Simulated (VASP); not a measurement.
# Sb2Se5 (Cmmm) in VASP: single point with PBE

Aim: the single point of Sb2Se5 with PBE.

Program: VASP 6.6.1. These are calculated values, not measurements. Logs are shortened: lines on timing, memory, paths and dates and some standing lists are left out, and cuts for length are marked.

### Step 1. The cell of the first run

It takes space group Cmmm (No. 65, orthorhombic). Conventional cell: a = 7.876 Å, b = 8.468 Å, c = 5.841 Å, α = 90.00°, β = 90.00°, γ = 90.00°. Sb (site symmetry 2mm) has 10 Se at 2.83 to 3.76 Å and 1 Sb at 3.12 Å within 3.8 Å. Se (site symmetry m) has 4 Se at 2.77 to 3.58 Å and 4 Sb at 2.83 to 3.74 Å within 3.8 Å. Se (site symmetry mmm) has 4 Se at 2.81 Å and 4 Sb at 3.76 Å within 3.8 Å.

The cell was generated, and may not be a known phase.

### Step 2. Single point, PBE

File INCAR:

```
PREC = Accurate
ENCUT = 500
EDIFF = 1E-6
ISMEAR = 0
SIGMA = 0.15
LREAL = False
LASPH = True
NELM = 120
ALGO = Normal
ISIF = 2
LWAVE = False
LCHARG = True
GGA = PE
LELF = True
LVHAR = True
NBANDS = 29
GGA_COMPAT = False
```

File KPOINTS:

```
Automatic mesh
0
Gamma
  2 2 2
```

File POSCAR:

```
Sb2Se5
1.0
    3.9378806054     -4.2337588381      0.0000000000
    3.9378806054      4.2337588381      0.0000000000
    0.0000000000      0.0000000000      5.8413797797
Sb Se
2 5
Direct
    0.1983838415      0.1983838415      0.0000000000
    0.8016161585      0.8016161585      0.0000000000
    0.2112524316      0.7887475684      0.2630313697
    0.7887475684      0.2112524316      0.2630313697
    0.2112524316      0.7887475684      0.7369686303
    0.7887475684      0.2112524316      0.7369686303
    0.5000000000      0.5000000000      0.5000000000
```

Potentials or basis: VASP PAW PBE potentials, release 64 (Sb, Se).

Run with:

```sh
cat potpaw_PBE.64/Sb/POTCAR potpaw_PBE.64/Se/POTCAR > POTCAR
mpirun -np 1 vasp_std > vasp.out
```

OUTCAR:

```text
PREC = Accurate
   ENCUT = 500
   EDIFF = 1E-6
   ISMEAR = 0
   LREAL = False
   LASPH = True
   NELM = 120
   ISIF = 2
   GGA = PE

 ion  position               nearest neighbor table
   1  0.198  0.198  0.000-   3 2.83   4 2.83   5 2.83   6 2.83   2 3.12
   2  0.802  0.802  0.000-   3 2.83   4 2.83   5 2.83   6 2.83   1 3.12
   3  0.211  0.789  0.263-   5 2.77   2 2.83   1 2.83
   4  0.789  0.211  0.263-   6 2.77   2 2.83   1 2.83
   5  0.211  0.789  0.737-   3 2.77   2 2.83   1 2.83
   6  0.789  0.211  0.737-   4 2.77   2 2.83   1 2.83
   7  0.500  0.500  0.500-

  LATTYP: Found a base centered orthorhombic cell.
 ALAT       =     7.8757612108
 B/A-ratio  =     1.0751364153
 C/A-ratio  =     0.7416908186

  Lattice vectors:

 A1 = (   3.9378806054,  -4.2337588381,   0.0000000000)
 A2 = (   3.9378806054,   4.2337588381,   0.0000000000)
 A3 = (   0.0000000000,   0.0000000000,   5.8413797797)

Analysis of symmetry for initial positions (statically):
=====================================================================
 Subroutine PRICEL returns:
 Original cell was already a primitive cell.

 Routine SETGRP: Setting up the symmetry group for a
 base centered orthorhombic supercell.

 Subroutine GETGRP returns: Found  8 space group operations
 (whereof  8 operations were pure point group operations)
 out of a pool of  8 trial point group operations.

The static configuration has the point symmetry D_2h.

Analysis of symmetry for dynamics (positions and initial velocities):
=====================================================================
 Subroutine PRICEL returns:
 Original cell was already a primitive cell.

 Routine SETGRP: Setting up the symmetry group for a
 base centered orthorhombic supercell.

 Subroutine GETGRP returns: Found  8 space group operations
 (whereof  8 operations were pure point group operations)
 out of a pool of  8 trial point group operations.

The dynamic configuration has the point symmetry D_2h.

 Subroutine INISYM returns: Found  8 space group operations
 (whereof  8 operations are pure point group operations),
 and found     1 'primitive' translations

----------------------------------------------------------------------------------------

                                     Primitive cell

  volume of cell :     194.7754

  direct lattice vectors                    reciprocal lattice vectors
     3.937880605 -4.233758838  0.000000000     0.126971854 -0.118098366  0.000000000
     3.937880605  4.233758838  0.000000000     0.126971854  0.118098366  0.000000000
     0.000000000  0.000000000  5.841379780     0.000000000  0.000000000  0.171192430

  length of vectors
     5.782008091  5.782008091  5.841379780     0.173404370  0.173404370  0.171192430

  position of ions in fractional coordinates (direct lattice)
     0.198383841  0.198383841  0.000000000
     0.801616159  0.801616159  0.000000000
     0.211252432  0.788747568  0.263031370
     0.788747568  0.211252432  0.263031370
     0.211252432  0.788747568  0.736968630
     0.788747568  0.211252432  0.736968630
     0.500000000  0.500000000  0.500000000

  ion indices of the primitive-cell ions
   primitive index   ion index
                 1           1
                 2           2
                 3           3
                 4           4
                 5           5
                 6           6
                 7           7

----------------------------------------------------------------------------------------

 KPOINTS: Automatic mesh

Automatic generation of k-mesh.
 Grid dimensions read from file:
 generate k-points for:    2    2    2

 Generating k-lattice:

  Cartesian coordinates                     Fractional coordinates (reciprocal lattice)
     0.063485927 -0.059049183  0.000000000     0.500000000  0.000000000  0.000000000
     0.063485927  0.059049183  0.000000000     0.000000000  0.500000000  0.000000000
     0.000000000  0.000000000  0.085596215     0.000000000  0.000000000  0.500000000

  Length of vectors
     0.086702185  0.086702185  0.085596215

  Shift w.r.t. Gamma in fractional coordinates (k-lattice)
     0.000000000  0.000000000  0.000000000

 Subroutine IBZKPT returns following result:
 ===========================================

 Found      6 irreducible k-points:

 Following reciprocal coordinates:
            Coordinates               Weight
  0.000000  0.000000  0.000000      1.000000
  0.500000 -0.000000  0.000000      2.000000
  0.500000  0.500000  0.000000      1.000000
  0.000000  0.000000  0.500000      1.000000
  0.500000 -0.000000  0.500000      2.000000
  0.500000  0.500000  0.500000      1.000000
   k-points           NKPTS =      6   k-points in BZ     NKDIM =      6   number of bands    NBANDS=     29
   number of dos      NEDOS =    301   number of ions     NIONS =      7
   total plane-waves  NPLWV =  84672
   dimension x,y,z NGX =    42 NGY =   42 NGZ =   48
   dimension x,y,z NGXF=    84 NGYF=   84 NGZF=   96
   ions per type =               2   5
   NGX,Y,Z   is equivalent  to a cutoff of  12.08, 12.08, 13.66 a.u.
   NGXF,Y,Z  is equivalent  to a cutoff of  24.15, 24.15, 27.32 a.u.
 SYSTEM =  unknown system
   PREC   = accura    normal or accurate (medium, high low for compatibility)
   ISTART =      0    job   : 0-new  1-cont  2-samecut
   ICHARG =      2    charge: 1-file 2-atom 10-const
   ISPIN  =      1    spin polarized calculation?
   LNONCOLLINEAR =      F non collinear calculations
   LSORBIT =      F    spin-orbit coupling
   LASPH  =      T    aspherical Exc in radial PAW
   ENCUT  =  500.0 eV  36.75 Ry    6.06 a.u.  10.54 10.54 10.65*2*pi/ulx,y,z
   NELM   =    120;   NELMIN=  2; NELMDL= -5     # of ELM steps
   EDIFF  = 0.1E-05   stopping-criterion for ELM
   LREAL  =      F    real-space projection
   EDIFFG = 0.1E-04   stopping-criterion for IOM
   NSW    =      0    number of steps for IOM
   IBRION =     -1    ionic relax: 0-MD 1-quasi-New 2-CG
   NFREE  =      0    steps in history (QN), initial steepest desc. (CG)
   ISIF   =      2    stress and relaxation
   ISYM   =      2    0-nonsym 1-usesym 2-fastsym
   POTIM  = 0.5000    time-step for ionic-motion
   TEBEG  =    0.0;   TEEND  =   0.0 temperature during run
   PSTRESS=    0.0 pullay stress
   NELECT =      40.0000    total number of electrons
   NUPDOWN=      -1.0000    fix difference up-down
   EMIN   =  10.00;   EMAX   =-10.00  energy-range for DOS
   EFERMI =   0.00;   METHOD = LEGACY
   ISMEAR =     0;   SIGMA  =   0.15  broadening in eV -4-tet -1-fermi 0-gaus
   EFERMI_NEDOS =   21; number of points for ismear=-14 and -15
   IALGO  =     38    algorithm
   IMIX   =      4    mixing-type and parameters
     AMIX     =   0.40;   BMIX     =  1.00
     AMIX_MAG =   1.60;   BMIX_MAG =  1.00
  volume/ion in A,a.u.               =      27.83       187.77
  Fermi-wavevector in a.u.,A,eV,Ry     =   0.965866  1.825222 12.692831  0.932897
  Thomas-Fermi vector in A             =   2.095619
   LORBIT       =      0    0 simple, 1 ext, 2 COOP (PROOUT), +10 PAW based schemes
   GGA     = PE    functional components
   LHFCALC =     F    Hartree Fock is set to
   AEXX    =    0.0000 exact exchange contribution
   IVDW    =     0    specifies the selected vdW correction
   LEPSILON=     F    determine dielectric tensor
   LRPA    =     F    only Hartree local field effects (RPA)
 non-spin polarized calculation
 Gauss-broadening in eV      SIGMA  =   0.15
  energy-cutoff  :      500.00
  volume of cell :      194.78
 maximum number of plane-waves:      4962
   NGX = 21   NGY = 21   NGZ = 21

 number of electron      40.0000002 magnetization

 Free energy of the ion-electron system (eV)
  ---------------------------------------------------
  ext. energy  EPLUGINS =         0.00000000
  ---------------------------------------------------
  free energy    TOTEN  =       -25.39659010 eV

  energy without entropy =      -25.36556432  energy(sigma->0) =      -25.38107721

 E-fermi :   4.0945     XC(G=0):  -9.1285

 val. band max:        4.0617107234   @ k =   0.5000  -0.0000   0.5000
 cond. band min:       4.4412034124   @ k =   0.5000   0.5000   0.0000
 fundamental gap:      0.3794926890
 Fermi energy:         4.0944907752

 k-point     1 :       0.0000    0.0000    0.0000
  band No.  band energies     occupation
      1     -10.7829      2.00000
      2      -9.4685      2.00000
      3      -8.1164      2.00000
      4      -8.0738      2.00000
      5      -7.4688      2.00000
      6      -5.0854      2.00000
[... 21 lines left out ...]
     28       8.0599      0.00000
     29       8.4141      0.00000

 k-point     2 :       0.5000   -0.0000    0.0000
  band No.  band energies     occupation
      1     -10.4107      2.00000
      2     -10.0313      2.00000
      3      -7.9635      2.00000
      4      -7.6605      2.00000
      5      -7.6139      2.00000
      6      -5.6771      2.00000
[... 21 lines left out ...]
     28       7.3289      0.00000
     29       9.2739      0.00000

 k-point     3 :       0.5000    0.5000    0.0000
  band No.  band energies     occupation
      1     -10.4074      2.00000
      2      -9.7301      2.00000
      3      -8.3037      2.00000
      4      -7.8814      2.00000
      5      -7.6534      2.00000
      6      -5.2095      2.00000
[... 21 lines left out ...]
     28       7.2636      0.00000
     29       8.4807      0.00000

 k-point     4 :       0.0000    0.0000    0.5000
  band No.  band energies     occupation
      1      -9.9891      2.00000
      2      -9.8915      2.00000
      3      -8.8412      2.00000
      4      -8.4991      2.00000
      5      -7.4624      2.00000
      6      -4.5296      2.00000
[... 21 lines left out ...]
     28       7.5599      0.00000
     29       9.6619      0.00000

 k-point     5 :       0.5000   -0.0000    0.5000
  band No.  band energies     occupation
      1      -9.7820      2.00000
      2      -9.6023      2.00000
      3      -9.2665      2.00000
      4      -8.7125      2.00000
      5      -7.2842      2.00000
      6      -4.8543      2.00000
[... 21 lines left out ...]
     28       7.4603      0.00000
     29      10.5890      0.00000

 k-point     6 :       0.5000    0.5000    0.5000
  band No.  band energies     occupation
      1      -9.6506      2.00000
      2      -9.6060      2.00000
      3      -9.0366      2.00000
      4      -8.7901      2.00000
      5      -7.5829      2.00000
      6      -5.2275      2.00000
[... 21 lines left out ...]
     28       7.4613      0.00000
     29       9.8610      0.00000

------------------------ aborting loop because EDIFF is reached ----------------------------------------

  FORCE on cell =-STRESS in cart. coord.  units (eV):
  Direction    XX          YY          ZZ          XY          YZ          ZX
  --------------------------------------------------------------------------------------
  -------------------------------------------------------------------------------------
  Total        0.0596926     -0.1336775      0.0487295      0.0000000      0.0000000      0.0000000
  in kB        0.4910178     -1.0996001      0.4008375      0.0000000      0.0000000      0.0000000
  external PRESSURE =      -0.0692483 kB  Pullay stress =       0.0000000 kB

 VOLUME and BASIS-vectors are now :
 -----------------------------------------------------------------------------
  energy-cutoff  :      500.00
  volume of cell :      194.78
      direct lattice vectors                 reciprocal lattice vectors
     3.937880605 -4.233758838  0.000000000     0.126971854 -0.118098366  0.000000000
     3.937880605  4.233758838  0.000000000     0.126971854  0.118098366  0.000000000
     0.000000000  0.000000000  5.841379780     0.000000000  0.000000000  0.171192430

 POSITION                                       TOTAL-FORCE (eV/Angst)
 -----------------------------------------------------------------------------------
      1.56242      0.00000      0.00000         0.005998      0.000000      0.000000
      6.31334      0.00000      0.00000        -0.005998      0.000000      0.000000
      3.93788      2.44498      1.53647         0.000000      0.000454      0.017387
      3.93788     -2.44498      1.53647         0.000000     -0.000454      0.017387
      3.93788      2.44498      4.30491         0.000000      0.000454     -0.017387
      3.93788     -2.44498      4.30491         0.000000     -0.000454     -0.017387
      3.93788      0.00000      2.92069         0.000000      0.000000      0.000000
 -----------------------------------------------------------------------------------
    total drift:                                0.000000      0.000000      0.000000

  FREE ENERGIE OF THE ION-ELECTRON SYSTEM (eV)
  ---------------------------------------------------
  free  energy   TOTEN  =       -25.3965900982 eV

  energy  without entropy=      -25.3655643194  energy(sigma->0) =      -25.38107721
```

Run time: 44 s. Hardware: 1 thread of Intel Xeon 8481C, shared host; peak memory 0.27 GiB.

What came out:

* Free energy: -25.3966 eV
* Pressure: 0.0 GPa
* Largest force: 0.017 eV/Å
* Band gap on the k mesh: zero (bands 20 and 21 overlap by 1.82 eV)

Forces in eV/Å, atoms in the order of the input:
```
Sb   0.006  0.000  0.000
Sb  -0.006  0.000  0.000
Se   0.000  0.000  0.017
Se   0.000  0.000  0.017
Se   0.000  0.000 -0.017
Se   0.000  0.000 -0.017
Se   0.000  0.000  0.000
```

Stress tensor (GPa, compression positive):
```
 0.05  0.00  0.00
 0.00 -0.11  0.00
 0.00  0.00  0.04
```

Levels at points of the mesh, in eV from the Fermi level:
```
           k point  band 17  band 18  band 19  band 20  band 21  band 22  band 23  band 24
(0.00, 0.00, 0.00)    -1.37    -1.09    -0.76    -0.13     0.75     1.27     1.33     1.64
(0.50, 0.00, 0.00)    -1.61    -1.38    -0.95     1.10     1.41     1.72     1.96     2.10
(0.50, 0.50, 0.00)    -0.80    -0.40    -0.12     0.35     0.74     1.36     1.80     1.80
(0.00, 0.00, 0.50)    -1.75    -1.65    -1.63    -1.11    -0.71     1.27     2.22     2.24
(0.50, 0.00, 0.50)    -1.82    -1.20    -1.05    -0.81    -0.03     0.35     1.42     1.67
(0.50, 0.50, 0.50)    -1.36    -1.33    -1.00    -0.94    -0.59     1.37     1.77     1.91
```

Caveat: the k points lie up to 0.54 Å⁻¹ apart, too coarse for converged energies and pressures of a metal; spin-orbit coupling is left out, which moves the levels of the heavy elements.

The gap in the log of VASP goes by the Fermi energy; the results here count the filled bands.